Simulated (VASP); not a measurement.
# Zn (Fm-3m) in VASP: further runs

The runs below take Zn through vibrations by perturbation theory, elastic constants, electric field gradients, with PBEsol, LDA, revPBE+D3(BJ).

All numbers are computed with VASP 6.6.1; they aren't measurements. Logs are shortened: lines on timing, memory, paths and dates and some standing lists are left out, and cuts for length are marked.

### Step 1. The cell of the first run

It takes space group Fm-3m (No. 225, cubic). The conventional cell has a = 3.930 Å, b = 3.930 Å, c = 3.930 Å, α = 90.00°, β = 90.00°, γ = 90.00°. Zn (site symmetry m-3m) has 12 Zn at 2.78 Å within 3.7 Å.

### Step 2. Vibrations by perturbation theory, PBEsol

The input, INCAR:

```
ALGO = Normal
EDIFF = 1E-8
ENCUT = 520
GGA = PS
IBRION = 8
ISIF = 2
ISMEAR = -1
LASPH = T
LCHARG = F
LREAL = F
LWAVE = F
NBANDS = 12
NELM = 80
NSW = 1
PREC = Accurate
SIGMA = 0.05
```

The input, KPOINTS:

```
k-points
0
Gamma
  9 9 9
```

The input, POSCAR:

```
Zn
1.0
    0.0000000000      1.9647760000      1.9647760000
    1.9647760000      0.0000000000      1.9647760000
    1.9647760000      1.9647760000      0.0000000000
Zn
1
Direct
    0.0000000000      0.0000000000      0.0000000000
```

Potentials or basis: VASP PAW PBE potentials, release 64 (Zn).

On the command line:

```
$ cat potpaw_PBE.64/Zn/POTCAR > POTCAR
$ mpirun -np 1 vasp_std > vasp.out
```

OUTCAR:

```text
EDIFF = 1E-8
   ENCUT = 520
   GGA = PS
   IBRION = 8
   ISIF = 2
   ISMEAR = -1
   LASPH = T
   LREAL = F
   NELM = 80
   NSW = 1
   PREC = Accurate

 ion  position               nearest neighbor table
   1  0.000  0.000  0.000-

  LATTYP: Found a face centered cubic cell.
 ALAT       =     3.9295520000

  Lattice vectors:

 A1 = (   0.0000000000,   1.9647760000,   1.9647760000)
 A2 = (   1.9647760000,   0.0000000000,   1.9647760000)
 A3 = (   1.9647760000,   1.9647760000,   0.0000000000)

Analysis of symmetry for initial positions (statically):
=====================================================================
 Subroutine PRICEL returns:
 Original cell was already a primitive cell.

 Routine SETGRP: Setting up the symmetry group for a
 face centered cubic supercell.

 Subroutine GETGRP returns: Found 48 space group operations
 (whereof 48 operations were pure point group operations)
 out of a pool of 48 trial point group operations.

The static configuration has the point symmetry O_h .

Analysis of symmetry for dynamics (positions and initial velocities):
=====================================================================
 Subroutine PRICEL returns:
 Original cell was already a primitive cell.

 Routine SETGRP: Setting up the symmetry group for a
 face centered cubic supercell.

 Subroutine GETGRP returns: Found 48 space group operations
 (whereof 48 operations were pure point group operations)
 out of a pool of 48 trial point group operations.

The dynamic configuration has the point symmetry O_h .

 Subroutine INISYM returns: Found 48 space group operations
 (whereof 48 operations are pure point group operations),
 and found     1 'primitive' translations

----------------------------------------------------------------------------------------

                                     Primitive cell

  volume of cell :      15.1694

  direct lattice vectors                    reciprocal lattice vectors
     0.000000000  1.964776000  1.964776000    -0.254481936  0.254481936  0.254481936
     1.964776000  0.000000000  1.964776000     0.254481936 -0.254481936  0.254481936
     1.964776000  1.964776000  0.000000000     0.254481936  0.254481936 -0.254481936

  length of vectors
     2.778612866  2.778612866  2.778612866     0.440775643  0.440775643  0.440775643

  position of ions in fractional coordinates (direct lattice)
     0.000000000  0.000000000  0.000000000

  ion indices of the primitive-cell ions
   primitive index   ion index
                 1           1

----------------------------------------------------------------------------------------

 KPOINTS: k-points

Automatic generation of k-mesh.
 Grid dimensions read from file:
 generate k-points for:    9    9    9

 Generating k-lattice:

  Cartesian coordinates                     Fractional coordinates (reciprocal lattice)
    -0.028275771  0.028275771  0.028275771     0.111111111  0.000000000  0.000000000
     0.028275771 -0.028275771  0.028275771     0.000000000  0.111111111  0.000000000
     0.028275771  0.028275771 -0.028275771     0.000000000  0.000000000  0.111111111

  Length of vectors
     0.048975071  0.048975071  0.048975071

  Shift w.r.t. Gamma in fractional coordinates (k-lattice)
     0.000000000  0.000000000  0.000000000

 Subroutine IBZKPT returns following result:
 ===========================================

 Found     35 irreducible k-points:

 Following reciprocal coordinates:
            Coordinates               Weight
  0.000000  0.000000  0.000000      1.000000
  0.111111  0.000000  0.000000      8.000000
  0.222222  0.000000  0.000000      8.000000
[... 51 lines left out ...]
   NELECT =      12.0000    total number of electrons
   NUPDOWN=      -1.0000    fix difference up-down
   EMIN   =  10.00;   EMAX   =-10.00  energy-range for DOS
   EFERMI =   0.00;   METHOD = LEGACY
   ISMEAR =    -1;   SIGMA  =   0.05  broadening in eV -4-tet -1-fermi 0-gaus
   EFERMI_NEDOS =   21; number of points for ismear=-14 and -15
   IALGO  =     38    algorithm
   IMIX   =      4    mixing-type and parameters
     AMIX     =   0.40;   BMIX     =  1.00
     AMIX_MAG =   1.60;   BMIX_MAG =  1.00
  volume/ion in A,a.u.               =      15.17       102.37
  Fermi-wavevector in a.u.,A,eV,Ry     =   1.514069  2.861175 31.190044  2.292404
  Thomas-Fermi vector in A             =   2.623775
   LORBIT       =      0    0 simple, 1 ext, 2 COOP (PROOUT), +10 PAW based schemes
   GGA     = PS    functional components
[... 5 lines left out ...]
 non-spin polarized calculation
  energy-cutoff  :      520.00
  volume of cell :       15.17
 maximum number of plane-waves:       419
 NGX is ok and might be reduce to    24
   NGX = 11   NGY = 11   NGZ = 11

--------------------------------------- Ionic step        1  -------------------------------------------

 number of electron      12.0000008 magnetization

 Free energy of the ion-electron system (eV)
  ---------------------------------------------------
  ext. energy  EPLUGINS =         0.00000000
  ---------------------------------------------------
  free energy    TOTEN  =        -1.53485695 eV

  energy without entropy =       -1.53212745  energy(sigma->0) =       -1.53349220

 E-fermi :   2.7990     XC(G=0): -11.7246

 val. band max:        2.7485813446   @ k =  -0.4444   0.2222   0.0000
 cond. band min:       3.0717220177   @ k =  -0.3333   0.4444   0.2222
 fundamental gap:      0.3231406731
 Fermi energy:         2.7990021305

 k-point     1 :       0.0000    0.0000    0.0000
  band No.  band energies     occupation
      1      -7.4583      2.00000
      2      -4.6744      2.00000
      3      -4.6744      2.00000
      4      -4.6744      2.00000
      5      -4.2911      2.00000
      6      -4.2911      2.00000
      7      21.1528      0.00000
      8      21.1528      0.00000
      9      21.1528      0.00000
     10      21.8257      0.00000
     11      23.9358      0.00000
     12      23.9358      0.00000
[... 331 lines left out ...]
 k-point    24 :       0.4444    0.4444    0.0000
  band No.  band energies     occupation
      1      -5.3481      2.00000
      2      -5.2705      2.00000
      3      -4.0281      2.00000
      4      -3.9614      2.00000
      5      -3.9614      2.00000
      6       0.7526      2.00000
      7       6.0153      0.00000
      8      11.4754      0.00000
      9      11.4754      0.00000
     10      15.0804      0.00000
     11      16.2195      0.00000
     12      38.5933      0.00000

 [... further k-points ...]
[... 5 lines left out ...]
  --------------------------------------------------------------------------------------
  -------------------------------------------------------------------------------------
  Total       -0.4315699     -0.4315699     -0.4315699      0.0000000      0.0000000     -0.0000000
  in kB      -45.5819175    -45.5819175    -45.5819175      0.0000000      0.0000000     -0.0000000
  external PRESSURE =     -45.5819175 kB  Pullay stress =       0.0000000 kB

 VOLUME and BASIS-vectors are now :
 -----------------------------------------------------------------------------
  energy-cutoff  :      520.00
  volume of cell :       15.17
      direct lattice vectors                 reciprocal lattice vectors
     0.000000000  1.964776000  1.964776000    -0.254481936  0.254481936  0.254481936
     1.964776000  0.000000000  1.964776000     0.254481936 -0.254481936  0.254481936
     1.964776000  1.964776000  0.000000000     0.254481936  0.254481936 -0.254481936

 POSITION                                       TOTAL-FORCE (eV/Angst)
 -----------------------------------------------------------------------------------
      0.00000      0.00000      0.00000        -0.000000      0.000000      0.000000
 -----------------------------------------------------------------------------------
    total drift:                               -0.000000     -0.000000     -0.000000

  FREE ENERGIE OF THE ION-ELECTRON SYSTEM (eV)
  ---------------------------------------------------
  free  energy   TOTEN  =        -1.5348569526 eV

  energy  without entropy=       -1.5321274528  energy(sigma->0) =       -1.53349220

[... ionic steps 2 to 3 ...]

--------------------------------------- Ionic step        4  -------------------------------------------

 Free energy of the ion-electron system (eV)
  ---------------------------------------------------
  ---------------------------------------------------
  free energy    TOTEN  =        -0.20066793 eV

  energy without entropy =       -0.20066793

------------------------ aborting loop because EDIFF is reached ----------------------------------------

 INTERNAL STRAIN TENSOR  FOR ION    1  DIRECTION 1   (eV/Angst):
 -----------------------------------------------------------------------------
    -0.00169 -0.00000  0.00000
    -0.00000 -0.00184  0.00000
     0.00000  0.00000 -0.00184

 INTERNAL STRAIN TENSOR FOR ION    1 for displacements in x,y,z  (eV/Angst):
          X           Y           Z          XY          YZ          ZX
  --------------------------------------------------------------------------------
  x     0.00000     0.00000     0.00000     0.00000     0.00000     0.00000
  y     0.00000     0.00000     0.00000     0.00000     0.00000     0.00000
  z     0.00000     0.00000     0.00000     0.00000     0.00000     0.00000

 SECOND DERIVATIVES (NOT SYMMETRIZED)
 ------------------------------------
               1X          1Y          1Z
  1X    -0.044574    0.000000    0.000000
  1Y     0.000000   -0.044574    0.000000
  1Z     0.000000    0.000000   -0.044574

 Eigenvectors and eigenvalues of the dynamical matrix
 ----------------------------------------------------

   1 f  =    0.408164 THz     2.564570 2PiTHz   13.614886 cm-1     1.688030 meV
             X         Y         Z           dx          dy          dz
      0.000000  0.000000  0.000000     1.000000    0.000000    0.000000

   2 f  =    0.408164 THz     2.564570 2PiTHz   13.614886 cm-1     1.688030 meV
             X         Y         Z           dx          dy          dz
      0.000000  0.000000  0.000000     0.000000    1.000000    0.000000

   3 f  =    0.408164 THz     2.564570 2PiTHz   13.614886 cm-1     1.688030 meV
             X         Y         Z           dx          dy          dz
      0.000000  0.000000  0.000000     0.000000    0.000000    1.000000

--------------------------------------------------------------------------------------------------------

 ELASTIC MODULI CONTR FROM IONIC RELAXATION (kBar)
 Direction    XX          YY          ZZ          XY          YZ          ZX
 --------------------------------------------------------------------------------
 XX           0.0000      0.0000      0.0000      0.0000      0.0000      0.0000
 YY           0.0000      0.0000      0.0000      0.0000      0.0000      0.0000
 ZZ           0.0000      0.0000      0.0000      0.0000      0.0000      0.0000
 XY           0.0000      0.0000      0.0000      0.0000      0.0000      0.0000
 YZ           0.0000      0.0000      0.0000      0.0000      0.0000      0.0000
 ZX           0.0000      0.0000      0.0000      0.0000      0.0000      0.0000
 --------------------------------------------------------------------------------
```

It took 51 s on 1 thread of Intel Xeon 8259CL, shared host; peak memory 0.16 GiB.

Caveat: the PAW data sets were made with another functional, which shifts forces and pressure a little.

### Step 3. Elastic constants, PBEsol

The input, INCAR:

```
ALGO = Normal
EDIFF = 1E-8
ENCUT = 600
GGA = PS
IBRION = 6
ISIF = 3
ISMEAR = -1
LASPH = True
LCHARG = False
LREAL = False
LWAVE = False
NBANDS = 12
NELM = 100
NFREE = 2
NSW = 1
POTIM = 0.015
PREC = Accurate
SIGMA = 0.05
```

KPOINTS is that of step 2.

POSCAR is that of step 2.

Potentials or basis: VASP PAW PBE potentials, release 64 (Zn).

On the command line:

```
$ cat potpaw_PBE.64/Zn/POTCAR > POTCAR
$ mpirun -np 1 vasp_std > vasp.out
```

Wall time 7.2 min (1 thread of Intel Xeon 8259CL, shared host); peak memory 0.2 GiB.

It converged, with:

* Elastic constants C11, C12, C44: 145, 20, -22 GPa
* Voigt bulk modulus: 62 GPa

Elastic tensor in Voigt notation (GPa, in the Cartesian axes of the cell as first typed):
```
145  20  20   0   0   0
 20 145  20   0   0   0
 20  20 145   0   0   0
  0   0   0 -22   0   0
  0   0   0   0 -22   0
  0   0   0   0   0 -22
```

Clamped-ion elastic tensor (GPa):
```
145  20  20   0   0   0
 20 145  20   0   0   0
 20  20 145   0   0   0
  0   0   0 -22   0   0
  0   0   0   0 -22   0
  0   0   0   0   0 -22
```

Pressure term: the cell is under a tension of 4.6 GPa (a pressure of −4.6 GPa), the mean of the first three numbers on OUTCAR's first "in kB" line. That line isn't among those quoted here. With IBRION = 6, VASP's tables follow a convention in which the nine constants of the upper-left block (C11, C12, …, C33) lack the cell's pressure, while stability, moduli and sound speeds follow from the slopes of stress against strain, which include it. So 4.6 GPa was taken from those nine, and the others, such as C44, are unchanged. That makes C11 145 GPa in place of 149, and the Voigt bulk modulus 62 GPa in place of 66.

Caveat: the cell is under stress, which shifts elastic constants; the elastic tensor has a negative eigenvalue, so either the cell is unstable as it stands or the mesh is too thin; the PAW data sets were made with another functional, which shifts forces and pressure a little.

### Step 4. Electric field gradients, LDA

The input, INCAR:

```
SYSTEM = Zn
  PREC = Accurate
  ENCUT = 400
  EDIFF = 1E-8
  ISMEAR = -1
  SIGMA = 0.01
  LREAL = .False.
  LASPH = .True.
  NELM = 120
  ALGO = Normal
  ISIF = 2
  LWAVE = .False.
  LCHARG = .False.
  GGA = CA
  LEFG = .True.
  NBANDS = 12
  GGA_COMPAT = .False.
```

The input, KPOINTS:

```
Automatic mesh
0
Gamma
  7 7 7
  0 0 0
```

POSCAR is that of step 3.

Potentials or basis: VASP PAW LDA potentials, release 64 (Zn).

On the command line:

```
$ cat potpaw_LDA.64/Zn/POTCAR > POTCAR
$ mpirun -np 1 vasp_std > vasp.out
```

OUTCAR:

```text
SYSTEM = Zn
   PREC = Accurate
   ENCUT = 400
   EDIFF = 1E-8
   ISMEAR = -1
   LREAL = .False.
   LASPH = .True.
   NELM = 120
   ISIF = 2
   GGA = CA

 ion  position               nearest neighbor table
   1  0.000  0.000  0.000-

  LATTYP: Found a face centered cubic cell.
 ALAT       =     3.9295520000

  Lattice vectors:

 A1 = (   0.0000000000,   1.9647760000,   1.9647760000)
 A2 = (   1.9647760000,   0.0000000000,   1.9647760000)
 A3 = (   1.9647760000,   1.9647760000,   0.0000000000)

[... 497 lines left out ...]
    total drift:                                0.000000     -0.000000      0.000000

  FREE ENERGIE OF THE ION-ELECTRON SYSTEM (eV)
  ---------------------------------------------------
  free  energy   TOTEN  =        -1.8544689941 eV

  energy  without entropy=       -1.8544689941  energy(sigma->0) =       -1.85446899

 Electric field gradients (V/A^2)
---------------------------------------------------------------------
 ion       V_xx      V_yy      V_zz      V_xy      V_xz      V_yz
---------------------------------------------------------------------
   1      -0.000     0.000    -0.000     0.004     0.004     0.004
---------------------------------------------------------------------

 Electric field gradients after diagonalization (V/A^2)
 (convention: |V_zz| > |V_xx| > |V_yy|)
----------------------------------------------------------------------
 ion       V_xx      V_yy      V_zz     asymmetry (V_yy - V_xx)/ V_zz
----------------------------------------------------------------------
   1      -0.004    -0.004     0.007       0.000
----------------------------------------------------------------------

           NMR quadrupolar parameters

 Cq : quadrupolar parameter    Cq=e*Q*V_zz/h
 eta: asymmetry parameters     (V_yy - V_xx)/ V_zz
 Q  : nuclear electric quadrupole moment in mb (millibarn)
----------------------------------------------------------------------
 ion       Cq(MHz)       eta       Q (mb)
----------------------------------------------------------------------
   1       0.000       0.000       1.000
----------------------------------------------------------------------
```

OSZICAR:

```text
N       E                     dE             d eps       ncg     rms          rms(c)
DAV:   1     0.376628639493E+02    0.37663E+02   -0.56197E+03   496   0.133E+03
DAV:   2    -0.889133245486E+00   -0.38552E+02   -0.34905E+02   492   0.189E+02
DAV:   3    -0.197272638460E+01   -0.10836E+01   -0.10813E+01   548   0.335E+01
DAV:   4    -0.197506007585E+01   -0.23337E-02   -0.23336E-02   580   0.145E+00
DAV:   5    -0.197506192250E+01   -0.18466E-05   -0.18466E-05   552   0.409E-02    0.278E+00
DAV:   6    -0.186657667842E+01    0.10849E+00   -0.55103E-01   584   0.150E+01    0.210E+00
DAV:   7    -0.185825896623E+01    0.83177E-02   -0.11524E-02   540   0.213E+00    0.106E+00
DAV:   8    -0.185447722833E+01    0.37817E-02   -0.14933E-03   648   0.492E-01    0.287E-02
DAV:   9    -0.185446923026E+01    0.79981E-05   -0.76980E-05   716   0.134E-01    0.208E-02
DAV:  10    -0.185446899648E+01    0.23378E-06   -0.66042E-06   540   0.441E-02    0.839E-04
DAV:  11    -0.185446899411E+01    0.23661E-08   -0.65934E-08   608   0.365E-03
   1 F= -.18544690E+01 E0= -.18544690E+01  d E =-.576840E-16
```

It took 1.8 s on 1 thread of AMD EPYC 9R45 (Zen 5), shared host; peak memory 0.08 GiB.

What came out:

```yaml
Free_energy: -1.8545 eV
Pressure: -9.4 GPa
Band_gap_on_the_k_mesh: zero (band 6 reaches 3.77 eV, above the bottom of band 7 at 2.16 eV)
```

Levels at points of the mesh, in eV from the Fermi level:
| k point | band 2 | band 3 | band 4 | band 5 | band 6 | band 7 | band 8 | band 9 | band 10 | band 11 |
| --- | --- | --- | --- | --- | --- | --- | --- | --- | --- | --- |
| (0.00, 0.00, 0.00) | -7.65 | -7.65 | -7.65 | -7.26 | -7.26 | 18.16 | 18.16 | 18.16 | 19.09 | 21.11 |

Caveat: the k points lie up to 0.40 Å⁻¹ apart; without QUAD_EFG the Cq values of the log hold for a quadrupole moment of 1 mb, not for the nuclei.

(Part 1 of 2 ends here.)
